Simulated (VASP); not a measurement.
# CsLiCr2Te2S3 (R32) in VASP: settings compared

Aim: see how the results for CsLiCr2Te2S3 move with the level of theory and the settings. Levels: PBEsol+D3(BJ), LDA. Tasks: single point.

All numbers are computed with VASP 6.6.1; they aren't measurements. Logs are shortened: lines on timing, memory, paths and dates and some standing lists are left out, and cuts for length are marked.

**1. The cell of the first run**

The structure is trigonal, space group R32 (No. 155). The conventional cell has a = 6.474 Å, b = 6.474 Å, c = 18.445 Å, α = 90.00°, β = 90.00°, γ = 120.00°. Cs (site symmetry 32) has 6 S at 3.70 Å and 6 Te at 3.74 Å and 8 Cr at 3.80 to 4.41 Å and 6 Li at 4.84 Å within 4.9 Å. Li (site symmetry 32) has 3 S at 2.37 Å and 2 Te at 3.02 Å within 3.1 Å. Within 2.9 Å of Cr (site symmetry 3) lie 3 S at 2.19 Å and 1 Te at 2.40 Å. Te (site symmetry 3) has 1 Cr at 2.40 Å and 1 Li at 3.02 Å within 3.2 Å. S (site symmetry 2) has 2 Cr at 2.19 Å and 1 Li at 2.37 Å within 2.9 Å.

**2. Single point, PBEsol+D3(BJ), collinear spin, ferromagnetic start**

Contents of INCAR:

```
SYSTEM = CsLiCr2Te2S3
PREC = Accurate ; ENCUT = 520
EDIFF = 1E-6 ; ISMEAR = -1
SIGMA = 0.05 ; LREAL = .False.
LASPH = .True. ; NELM = 150
ALGO = Normal ; ISIF = 2
LWAVE = .False. ; LCHARG = .False.
ISPIN = 2 ; MAGMOM = 0 0 3 3 0 0 0 0 0
LORBIT = 11 ; LMAXMIX = 4
GGA = PS ; IVDW = 12
NBANDS = 47
```

Contents of KPOINTS:

```
regular mesh
0
Gamma
  4 4 4
  0 0 0
```

Contents of POSCAR:

```
CsLiCr2Te2S3
1.0
    3.2371058143      1.8689424238      6.1483996101
   -3.2371058143      1.8689424238      6.1483996101
    0.0000000000     -3.7378893160      6.1483982518
Cs Li Cr Te S
1 1 2 2 3
Direct
    0.0000000000      0.0000000000      0.0000000000
    0.5000000000      0.5000000000      0.5000000000
    0.7937695046      0.7937695046      0.7937695046
    0.2062304954      0.2062304954      0.2062304954
    0.6635295062      0.6635295062      0.6635295062
    0.3364704938      0.3364704938      0.3364704938
    0.1336736488      0.8663263512      0.5000000000
    0.5000000000      0.1336736488      0.8663263512
    0.8663263512      0.5000000000      0.1336736488
```

Potentials or basis: VASP PAW PBE potentials, release 64 (Cs_sv, Li_sv, Cr_pv, Te, S).

Started as:

```
> cat potpaw_PBE.64/Cs_sv/POTCAR potpaw_PBE.64/Li_sv/POTCAR potpaw_PBE.64/Cr_pv/POTCAR potpaw_PBE.64/Te/POTCAR potpaw_PBE.64/S/POTCAR > POTCAR
> mpirun -np 1 vasp_std > vasp.out
```

OUTCAR:

```text
SYSTEM = CsLiCr2Te2S3
   PREC = Accurate
   ENCUT = 520
   EDIFF = 1E-6
   ISMEAR = -1
   LREAL = .False.
   LASPH = .True.
   NELM = 150
   ISIF = 2
   ISPIN = 2
   LORBIT = 11
   GGA = PS
   IVDW = 12
 IVDW          = 12

 ion  position               nearest neighbor table
   1  0.000  0.000  0.000-
   2  0.500  0.500  0.500-   8 2.37   9 2.37   7 2.37   6 3.02   5 3.02
   3  0.794  0.794  0.794-   9 2.19   7 2.19   8 2.19   5 2.40
   4  0.206  0.206  0.206-   8 2.19   7 2.19   9 2.19   6 2.40
   5  0.664  0.664  0.664-   3 2.40   2 3.02
   6  0.336  0.336  0.336-   4 2.40   2 3.02
   7  0.134  0.866  0.500-   3 2.19   4 2.19   2 2.37
   8  0.500  0.134  0.866-   4 2.19   3 2.19   2 2.37
   9  0.866  0.500  0.134-   3 2.19   4 2.19   2 2.37

  LATTYP: Found a trigonal (rhomboedric) cell.
 ALAT       =     7.1954581231
 COS(alpha) =     0.5952126915

  Lattice vectors:

 A1 = (   3.2371058143,   1.8689424238,   6.1483996101)
 A2 = (  -3.2371058143,   1.8689424238,   6.1483996101)
 A3 = (   0.0000000000,  -3.7378893160,   6.1483982518)

Analysis of symmetry for initial positions (statically):
=====================================================================
 Subroutine PRICEL returns:
 Original cell was already a primitive cell.

 Routine SETGRP: Setting up the symmetry group for a
 trigonal (rhombohedral) supercell.

 Subroutine GETGRP returns: Found  6 space group operations
 (whereof  6 operations were pure point group operations)
 out of a pool of 12 trial point group operations.

The static configuration has the point symmetry D_3 .

Analysis of symmetry for dynamics (positions and initial velocities):
=====================================================================
 Subroutine PRICEL returns:
 Original cell was already a primitive cell.

 Routine SETGRP: Setting up the symmetry group for a
 trigonal (rhombohedral) supercell.

 Subroutine GETGRP returns: Found  6 space group operations
 (whereof  6 operations were pure point group operations)
 out of a pool of 12 trial point group operations.

The dynamic configuration has the point symmetry D_3 .

Analysis of structural, dynamic, and magnetic symmetry:
=====================================================================
 Subroutine PRICEL returns:
 Original cell was already a primitive cell.

 Routine SETGRP: Setting up the symmetry group for a
 trigonal (rhombohedral) supercell.

 Subroutine GETGRP returns: Found  6 space group operations
 (whereof  6 operations were pure point group operations)
 out of a pool of 12 trial point group operations.

The overall configuration has the point symmetry D_3 .
[... 148 lines left out ...]

 E-fermi :   4.1610     XC(G=0):  -9.3704

 val. band max:        4.1603477878   @ k =   0.2500  -0.0000  -0.0000
 cond. band min:       4.1639406081   @ k =   0.0000   0.0000   0.0000
 fundamental gap:      0.0035928203
 Fermi energy:         4.1610261626

 spin component 1

 k-point     1 :       0.0000    0.0000    0.0000
  band No.  band energies     occupation
      1     -41.0387      1.00000
      2     -39.9810      1.00000
      3     -39.9810      1.00000
      4     -39.9772      1.00000
      5     -39.9772      1.00000
      6     -39.8586      1.00000
[... 613 lines left out ...]
     44       9.3035      0.00000
     45       9.5504      0.00000
 Fermi energy:         4.1610261626

 spin component 2

 k-point     1 :       0.0000    0.0000    0.0000
  band No.  band energies     occupation
      1     -41.0273      1.00000
      2     -37.9156      1.00000
      3     -37.9145      1.00000
      4     -37.7460      1.00000
      5     -37.7460      1.00000
      6     -37.7411      1.00000
[... 613 lines left out ...]
     44       9.4917      0.00000
     45       9.5361      0.00000
 [bands above 45 left out]

------------------------ aborting loop because EDIFF is reached ----------------------------------------

 Edisp (eV)   -2.94180

 E8    (eV) :    -1.9706

  FORCE on cell =-STRESS in cart. coord.  units (eV):
  Direction    XX          YY          ZZ          XY          YZ          ZX
  --------------------------------------------------------------------------------------
  -------------------------------------------------------------------------------------
  Total      -0.00626    -0.00626    -0.17405     0.00000     0.00000     0.00000
  in kB      -0.04492    -0.04492    -1.24945     0.00000     0.00000     0.00000
  external pressure =       -0.45 kB  Pullay stress =        0.00 kB

 VOLUME and BASIS-vectors are now :
 -----------------------------------------------------------------------------
  energy-cutoff  :      520.00
  volume of cell :      223.19
      direct lattice vectors                 reciprocal lattice vectors
     3.237105814  1.868942424  6.148399610     0.154458961  0.089176909  0.054214676
    -3.237105814  1.868942424  6.148399610    -0.154458961  0.089176909  0.054214676
     0.000000000 -3.737889316  6.148398252     0.000000000 -0.178353858  0.054214611

 POSITION                                       TOTAL-FORCE (eV/Angst)
 -----------------------------------------------------------------------------------
      0.00000      0.00000      0.00000         0.000000      0.000000      0.000000
      0.00000     -0.00000      9.22260         0.000000      0.000000      0.000000
      0.00000     -0.00000     14.64124         0.000000      0.000000     -0.009628
      0.00000     -0.00000      3.80396         0.000000     -0.000000      0.009628
      0.00000     -0.00000     12.23893         0.000000     -0.000000      0.008485
      0.00000     -0.00000      6.20626         0.000000      0.000000     -0.008485
     -2.37167     -0.00000      9.22260         0.000132      0.000000      0.000000
      1.18584     -2.05393      9.22260        -0.000066      0.000114      0.000000
      1.18584      2.05393      9.22260        -0.000066     -0.000114     -0.000000
 -----------------------------------------------------------------------------------
    total drift:                               -0.000000     -0.000000     -0.000000

  FREE ENERGIE OF THE ION-ELECTRON SYSTEM (eV)
  ---------------------------------------------------
  free  energy   TOTEN  =       -51.2532726579 eV

  energy  without entropy=      -51.2252069503  energy(sigma->0) =      -51.23923980

 total charge

# of ion       s       p       d       tot
------------------------------------------
    1        1.846   4.676   0.057   6.580
    2        2.020   0.059   0.000   2.079
    3        0.357   6.329   4.248  10.934
    4        0.357   6.329   4.248  10.934
    5        1.387   1.998   0.025   3.410
    6        1.387   1.998   0.025   3.410
    7        1.330   2.409   0.000   3.738
    8        1.330   2.409   0.000   3.738
    9        1.330   2.409   0.000   3.738
--------------------------------------------------
tot         11.342  28.615   8.603  48.561

 magnetization (x)

# of ion       s       p       d       tot
------------------------------------------
    1        0.000  -0.004  -0.001  -0.005
    2        0.002   0.003   0.000   0.005
    3        0.025   0.029   2.093   2.146
    4        0.025   0.029   2.093   2.146
    5       -0.005  -0.163   0.004  -0.164
    6       -0.005  -0.163   0.004  -0.164
    7       -0.003  -0.066   0.000  -0.068
    8       -0.003  -0.066   0.000  -0.068
    9       -0.003  -0.066   0.000  -0.068
--------------------------------------------------
tot          0.034  -0.468   4.193   3.759
```

OSZICAR:

```text
N       E                     dE             d eps       ncg     rms          rms(c)
DAV:   1     0.559304278505E+03    0.55930E+03   -0.30680E+04  2660   0.129E+03
DAV:   2     0.714358153322E+01   -0.55216E+03   -0.52477E+03  2681   0.317E+02
DAV:   3    -0.512021895756E+02   -0.58346E+02   -0.56854E+02  3433   0.999E+01
DAV:   4    -0.538833855296E+02   -0.26812E+01   -0.26680E+01  3696   0.192E+01
DAV:   5    -0.540801855909E+02   -0.19680E+00   -0.19673E+00  3964   0.348E+00    0.271E+01
DAV:   6    -0.724741882895E+02   -0.18394E+02   -0.98308E+01  2842   0.634E+01    0.552E+01
DAV:   7    -0.477886046042E+02    0.24686E+02   -0.73473E+01  2916   0.729E+01    0.141E+01
DAV:   8    -0.483865906574E+02   -0.59799E+00   -0.77089E+00  2696   0.989E+00    0.554E+00
DAV:   9    -0.482914160093E+02    0.95175E-01   -0.57882E-01  3045   0.395E+00    0.228E+00
DAV:  10    -0.483047492341E+02   -0.13333E-01   -0.10671E-01  3051   0.131E+00    0.127E+00
DAV:  11    -0.483102485751E+02   -0.54993E-02   -0.20643E-02  3594   0.510E-01    0.450E-01
DAV:  12    -0.483114784489E+02   -0.12299E-02   -0.44497E-03  2992   0.246E-01    0.235E-01
DAV:  13    -0.483114192312E+02    0.59218E-04   -0.96267E-04  2992   0.180E-01    0.139E-01
DAV:  14    -0.483114615376E+02   -0.42306E-04   -0.23029E-04  3131   0.657E-02    0.576E-02
DAV:  15    -0.483114703008E+02   -0.87632E-05   -0.35874E-05  3273   0.269E-02    0.279E-02
DAV:  16    -0.483114723753E+02   -0.20745E-05   -0.84499E-06  2731   0.124E-02    0.136E-02
DAV:  17    -0.483114737270E+02   -0.13517E-05   -0.17186E-06  1921   0.645E-03    0.626E-03
DAV:  18    -0.483114743463E+02   -0.61923E-06   -0.51055E-07  1761   0.320E-03
   1 F= -.51253273E+02 E0= -.51239240E+02  d E =-.280657E-01  mag=     4.0044
```

Wall time 9.8 min (1 thread of Intel Xeon Platinum 8259CL at 2.50GHz (Skylake/Cascade Lake), shared host); peak memory 0.65 GiB.

What came out:

```yaml
Free_energy: -51.2533 eV
Largest_force: 0.010 eV/Å
Band_gap_on_the_k_mesh: zero (filled and empty bands overlap)
Net_moment: 4.00 μB per cell
Site_moments: Cs -0.01; Li +0.01; Cr +2.15; Te -0.16; S -0.07 μB
Valence_electrons_inside_the_program's_atomic_spheres: Cs 6.58; Li 2.08; Cr 10.93; Te 3.41; S 3.74
Dispersion_energy_per_atom: -0.327 eV
```

Forces in eV/Å, atoms in the order of the input:
```
Cs   0.000  0.000  0.000
Li   0.000  0.000  0.000
Cr   0.000  0.000 -0.010
Cr   0.000  0.000  0.010
Te   0.000  0.000  0.008
Te   0.000  0.000 -0.008
S    0.000  0.000  0.000
S    0.000  0.000  0.000
S    0.000  0.000  0.000
```

Caveat: the cutoff is under 1.25 times the usual one of these potentials, so pressure, stress and relaxed cells hold a basis-set (Pulay) error; the PAW data sets were made with another functional, which shifts forces and pressure a little; spin-orbit coupling is left out, which moves the levels of the heavy elements; the run started ferromagnetic, and an antiferromagnetic order may lie lower in energy.

[end of part 1 of 2]
